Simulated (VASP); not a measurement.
# HgTe (Fm-3m) in VASP: notebook

HgTe is run at these levels: PBEsol; tasks: vibrations by perturbation theory, elastic constants.

All numbers are computed with VASP 6.6.1; they aren't measurements. Logs are shortened: lines on timing, memory, paths and dates and some standing lists are left out, and cuts for length are marked.

## (1) The cell of the first run

It takes space group Fm-3m (No. 225, cubic). Conventional cell: a = 6.360 Å, b = 6.360 Å, c = 6.360 Å, α = 90.00°, β = 90.00°, γ = 90.00°. Within 4.2 Å of Hg (site symmetry m-3m) lie 6 Te at 3.18 Å. Te (site symmetry m-3m) has 6 Hg at 3.18 Å within 4.2 Å.

## (2) Vibrations by perturbation theory, PBEsol

INCAR

```
SYSTEM = HgTe
PREC = Accurate
ENCUT = 520
EDIFF = 1E-8
ISMEAR = -1
SIGMA = 0.05
LREAL = .FALSE.
LASPH = .TRUE.
NELM = 80
ALGO = Normal
ISIF = 2
LWAVE = .FALSE.
LCHARG = .TRUE.
GGA = PS
NBANDS = 16
IBRION = 8
NSW = 1
```

KPOINTS

```
Automatic mesh
0
G
  5 5 5
  0 0 0
```

POSCAR

```
HgTe
1.0
    0.0000000000      3.1800000000      3.1800000000
    3.1800000000      0.0000000000      3.1800000000
    3.1800000000      3.1800000000      0.0000000000
Hg Te
1 1
Direct
    0.0000000000      0.0000000000      0.0000000000
    0.5000000000      0.5000000000      0.5000000000
```

Potentials or basis: VASP PAW PBE potentials, release 64 (Hg, Te).

On the command line:

```console
> cat potpaw_PBE.64/Hg/POTCAR potpaw_PBE.64/Te/POTCAR > POTCAR
> mpirun -np 1 vasp_std > vasp.out
```

OUTCAR:

```text
SYSTEM = HgTe
   PREC = Accurate
   ENCUT = 520
   EDIFF = 1E-8
   ISMEAR = -1
   LREAL = .FALSE.
   LASPH = .TRUE.
   NELM = 80
   ISIF = 2
   GGA = PS
   IBRION = 8
   NSW = 1

 ion  position               nearest neighbor table
   1  0.000  0.000  0.000-   2 3.18   2 3.18   2 3.18   2 3.18   2 3.18   2 3.18
   2  0.500  0.500  0.500-   1 3.18   1 3.18   1 3.18   1 3.18   1 3.18   1 3.18

  LATTYP: Found a face centered cubic cell.
 ALAT       =     6.3600000000

  Lattice vectors:

 A1 = (   0.0000000000,   3.1800000000,   3.1800000000)
 A2 = (   3.1800000000,   0.0000000000,   3.1800000000)
 A3 = (   3.1800000000,   3.1800000000,   0.0000000000)

Analysis of symmetry for initial positions (statically):
=====================================================================
 Subroutine PRICEL returns:
 Original cell was already a primitive cell.

 Routine SETGRP: Setting up the symmetry group for a
 face centered cubic supercell.

 Subroutine GETGRP returns: Found 48 space group operations
 (whereof 48 operations were pure point group operations)
 out of a pool of 48 trial point group operations.

The static configuration has the point symmetry O_h .

Analysis of symmetry for dynamics (positions and initial velocities):
=====================================================================
 Subroutine PRICEL returns:
 Original cell was already a primitive cell.

 Routine SETGRP: Setting up the symmetry group for a
 face centered cubic supercell.

 Subroutine GETGRP returns: Found 48 space group operations
 (whereof 48 operations were pure point group operations)
 out of a pool of 48 trial point group operations.

The dynamic configuration has the point symmetry O_h .

 Subroutine INISYM returns: Found 48 space group operations
 (whereof 48 operations are pure point group operations),
 and found     1 'primitive' translations

----------------------------------------------------------------------------------------

[... 333 lines left out ...]

 VOLUME and BASIS-vectors are now :
 -----------------------------------------------------------------------------
  energy-cutoff  :      520.00
  volume of cell :       64.31
      direct lattice vectors                 reciprocal lattice vectors
     0.000000000  3.180000000  3.180000000    -0.157232704  0.157232704  0.157232704
     3.180000000  0.000000000  3.180000000     0.157232704 -0.157232704  0.157232704
     3.180000000  3.180000000  0.000000000     0.157232704  0.157232704 -0.157232704

 POSITION                                       TOTAL-FORCE (eV/Angst)
 -----------------------------------------------------------------------------------
      0.00000      0.00000      0.00000        -0.000000      0.000000      0.000000
      3.18000      3.18000      3.18000         0.000000      0.000000     -0.000000
 -----------------------------------------------------------------------------------
    total drift:                               -0.000000      0.000000      0.000000

  FREE ENERGIE OF THE ION-ELECTRON SYSTEM (eV)
  ---------------------------------------------------
  free  energy   TOTEN  =        -3.9945897147 eV

  energy  without entropy=       -3.9823422019  energy(sigma->0) =       -3.98846596

[... ionic steps 2 to 3 ...]

--------------------------------------- Ionic step        4  -------------------------------------------

------------------------ aborting loop because EDIFF is reached ----------------------------------------

[... ionic steps 5 to 6 ...]

--------------------------------------- Ionic step        7  -------------------------------------------

 Free energy of the ion-electron system (eV)
  ---------------------------------------------------
  ---------------------------------------------------
  free energy    TOTEN  =        -0.04623242 eV

  energy without entropy =       -0.04623242

------------------------ aborting loop because EDIFF is reached ----------------------------------------

 INTERNAL STRAIN TENSOR  FOR ION    2  DIRECTION 1   (eV/Angst):
 -----------------------------------------------------------------------------
    -0.04684  0.00000 -0.00000
    -0.00000  0.03667 -0.00000
     0.00000 -0.00000  0.03667

 INTERNAL STRAIN TENSOR FOR ION    2 for displacements in x,y,z  (eV/Angst):
          X           Y           Z          XY          YZ          ZX
  --------------------------------------------------------------------------------
  x     0.00000     0.00000     0.00000     0.00000     0.00000     0.00000
  y     0.00000     0.00000     0.00000     0.00000     0.00000     0.00000
  z     0.00000     0.00000     0.00000     0.00000     0.00000     0.00000

 SECOND DERIVATIVES (NOT SYMMETRIZED)
 ------------------------------------
               1X          1Y          1Z          2X          2Y          2Z
  1X    -0.376426    0.000000    0.000000    0.376426    0.000000    0.000000
  1Y     0.000000   -0.376426    0.000000    0.000000    0.376426    0.000000
  1Z     0.000000    0.000000   -0.376426    0.000000    0.000000    0.376426
  2X     0.382671    0.000000    0.000000   -0.382671    0.000000    0.000000
  2Y     0.000000    0.382671    0.000000    0.000000   -0.382671    0.000000
  2Z     0.000000    0.000000    0.382671    0.000000    0.000000   -0.382671

 Eigenvectors and eigenvalues of the dynamical matrix
 ----------------------------------------------------

   1 f  =    1.091610 THz     6.858788 2PiTHz   36.412193 cm-1     4.514535 meV
             X         Y         Z           dx          dy          dz
      0.000000  0.000000  0.000000    -0.620403    0.000000    0.000000
      3.180000  3.180000  3.180000     0.784283    0.000000    0.000000
[... 21 lines left out ...]
   6 f/i=    0.004369 THz     0.027454 2PiTHz    0.145750 cm-1     0.018071 meV
             X         Y         Z           dx          dy          dz
      0.000000  0.000000  0.000000    -0.784283    0.000000    0.000000
      3.180000  3.180000  3.180000    -0.620403    0.000000    0.000000

--------------------------------------------------------------------------------------------------------

 ELASTIC MODULI CONTR FROM IONIC RELAXATION (kBar)
 Direction    XX          YY          ZZ          XY          YZ          ZX
 --------------------------------------------------------------------------------
 XX           0.0000      0.0000      0.0000      0.0000      0.0000      0.0000
 YY           0.0000      0.0000      0.0000      0.0000      0.0000      0.0000
 ZZ           0.0000      0.0000      0.0000      0.0000      0.0000      0.0000
 XY           0.0000      0.0000      0.0000      0.0000      0.0000      0.0000
 YZ           0.0000      0.0000      0.0000      0.0000      0.0000      0.0000
 ZX           0.0000      0.0000      0.0000      0.0000      0.0000      0.0000
 --------------------------------------------------------------------------------
```

OSZICAR:

```text
N       E                     dE             d eps       ncg     rms          rms(c)
DAV:   1     0.103588591846E+03    0.10359E+03   -0.81270E+03   320   0.978E+02
DAV:   2    -0.742325923418E+00   -0.10433E+03   -0.97026E+02   392   0.227E+02
DAV:   3    -0.416967065545E+01   -0.34273E+01   -0.34192E+01   360   0.421E+01
[... 40 lines left out ...]
RMM:   6    -0.462310680384E-01   -0.29738E-05   -0.32141E-08   962   0.115E-03    0.575E-04
RMM:   7    -0.462324230496E-01   -0.13550E-05   -0.67670E-09   912   0.249E-04    0.157E-04
RMM:   8    -0.462325810982E-01   -0.15805E-06   -0.34592E-09   975   0.888E-05    0.375E-05
RMM:   9    -0.462324089768E-01    0.17212E-06   -0.59577E-09   979   0.271E-05    0.462E-06
RMM:  10    -0.462324252497E-01   -0.16273E-07   -0.22818E-08   903   0.532E-06    0.324E-06
RMM:  11    -0.462324227192E-01    0.25305E-08    0.44486E-09   838   0.323E-06    0.345E-07
 Linear response finished
```

stdout:

```text
POSCAR found type information on POSCAR HgTe
 POSCAR found :  2 types and       2 ions
 scaLAPACK will be used
 -----------------------------------------------------------------------------
|                                                                             |
|                                                                             |
|     You enforced a specific xc type in the INCAR file but a different       |
|     I HOPE YOU KNOW WHAT YOU ARE DOING!                                     |
|                                                                             |
 -----------------------------------------------------------------------------

 LDA part: xc-table for (Slater+PW92), standard interpolation
 POSCAR, INCAR and KPOINTS ok, starting setup
 FFT: planning ... GRIDC
 FFT: planning ... GRID_SOFT
 FFT: planning ... GRID
 WAVECAR not read
 entering main loop
 Linear response reoptimize wavefunctions to high precision
 Linear response DOF=           2
 Linear response progress:
 first order change of Fermi-energy  -0.31794E-03
 force on displaced ion       1 direction 1 :  -0.376   0.000   0.000
 Linear response progress:
 first order change of Fermi-energy   0.12011E-02
 force on displaced ion       2 direction 1 :  -0.383   0.000   0.000
 Linear response finished
```

Run time: 48 s. Hardware: 1 thread of Intel Xeon 6975P-C (Granite Rapids), shared host; peak memory 0.26 GiB.

What came out:

```yaml
Highest_phonon_frequency_at_Γ_LO-TO_splitting_left_out: 36 cm⁻¹
```

Phonon frequencies in cm⁻¹ (negative: imaginary):
```
              q point     frequencies
(0.000, 0.000, 0.000)  0 0 0 36 36 36
```

Caveat: the cell wasn't relaxed at this level first, which shifts response properties; the PAW data sets were made with another functional, which shifts forces and pressure a little; spin-orbit coupling is left out, which moves the levels of the heavy elements.

## (3) Elastic constants, PBEsol

INCAR

```
PREC     = Accurate       # precision mode
ENCUT    = 600            # plane-wave cutoff, eV
EDIFF    = 1E-8           # SCF threshold, eV
ISMEAR   = -1             # smearing method
SIGMA    = 0.05           # smearing width, eV
LREAL    = F              # projectors in reciprocal space
LASPH    = T              # aspherical terms in the spheres
NELM     = 100            # most SCF steps
ALGO     = Normal         # electronic algorithm
ISIF     = 3              # what is computed and relaxed
LWAVE    = F              # write WAVECAR
LCHARG   = T              # write CHGCAR
GGA      = PS             # functional
IBRION   = 6              # ionic algorithm
NFREE    = 2            
POTIM    = 0.015          # step
NSW      = 1              # ionic steps
```

KPOINTS

```
Automatic mesh
0
Gamma
  5 5 5
```

POSCAR is that of step 2.

Potentials or basis: VASP PAW PBE potentials, release 64 (Hg, Te).

On the command line:

```console
> cat potpaw_PBE.64/Hg/POTCAR potpaw_PBE.64/Te/POTCAR > POTCAR
> mpirun -np 1 vasp_std > vasp.out
```

It took 2.6 min on 1 thread of Intel Xeon 6975P-C (Granite Rapids), shared host; peak memory 0.25 GiB.

Results (log left out):

| Item | Value |
| --- | --- |
| Elastic constants C11, C12, C44 | 22, 21, 12 GPa |
| Voigt bulk modulus | 21 GPa |
| Highest phonon frequency at Γ, LO-TO splitting left out | 36 cm⁻¹ |

Phonon frequencies in cm⁻¹ (negative: imaginary):
```tsv
q point	frequencies
(0.000, 0.000, 0.000)	0 0 0 36 36 36
```

Elastic tensor in Voigt notation (GPa, in the Cartesian axes of the cell as first typed):
```
22 21 21  0  0  0
21 22 21  0  0  0
21 21 22  0  0  0
 0  0  0 12  0  0
 0  0  0  0 12  0
 0  0  0  0  0 12
```

Clamped-ion elastic tensor (GPa):
```
22 21 21  0  0  0
21 22 21  0  0  0
21 21 22  0  0  0
 0  0  0 12  0  0
 0  0  0  0 12  0
 0  0  0  0  0 12
```

Pressure term: the cell is under a tension of 6.2 GPa (a pressure of −6.2 GPa), the mean of the first three numbers on the first "in kB" line of OUTCAR. By convention, VASP's IBRION = 6 tables give the curvature of the energy in logarithmic strain, while the moduli and stability follow from the slopes of stress against strain. In a stressed cell the two differ by the pressure in the nine constants of the upper-left block (C11, C12, …, C33). So 6.2 GPa was taken from those nine, and the others, such as C44, are unchanged. That makes C11 22 GPa in place of 29, and the Voigt bulk modulus 21 GPa in place of 27.

Caveat: the cell is under stress, which shifts elastic constants; the PAW data sets were made with another functional, which shifts forces and pressure a little; spin-orbit coupling is left out, which moves the levels of the heavy elements.
